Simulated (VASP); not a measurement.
**Fe: single point with PBE+D4**

The system is Fe.

```xyz
1
Lattice="-0.0257 1.7150 1.7150 1.7150 -0.0257 1.7150 1.6893 1.6893 0.0000" Properties=species:S:1:pos:R:3 pbc="T T T"
Fe    0.0000    0.0000    0.0000
```

```
Program             : VASP 6.6.1
Task                : single point
Functional          : PBE
Dispersion          : D4
Potentials or basis : VASP PAW PBE potentials, release 64 (Fe_sv)
Cutoff              : 690 eV
k mesh              : 11 × 11 × 11
Occupations         : fermi-dirac, width 0.15 eV
Spin                : collinear spin, ferromagnetic start
Starting moments    : [2.4] μB
```

| Quantity | Value |
| --- | --- |
| Pressure | 1.7 GPa |
| Net moment | 0.58 μB per cell |
| Site moments | Fe +0.57 μB |
| Valence electrons inside the program's atomic spheres | Fe 13.81 |
| Dispersion energy per atom | -0.395 eV |

Stress tensor (GPa, compression positive):
```
1.77 7.00 0.00
7.00 1.77 0.00
0.00 0.00 1.46
```

Levels at points of the mesh, in eV from the Fermi level:
Spin up:
```
           k point  band 5  band 6  band 7  band 8  band 9  band 10  band 11  band 12
(0.00, 0.00, 0.00)   -9.11   -2.04   -1.91   -1.74   -0.55    -0.55    22.67    27.67
```
Spin down:
| k point | band 5 | band 6 | band 7 | band 8 | band 9 | band 10 | band 11 | band 12 |
| --- | --- | --- | --- | --- | --- | --- | --- | --- |
| (0.00, 0.00, 0.00) | -9.04 | -1.68 | -1.54 | -1.36 | 0.38 | 0.39 | 22.59 | 27.82 |

Run time: 97 s on 1 thread of Intel(R) Xeon(R) 6975P-C (Granite Rapids) (shared host), peak memory 0.21 GiB.
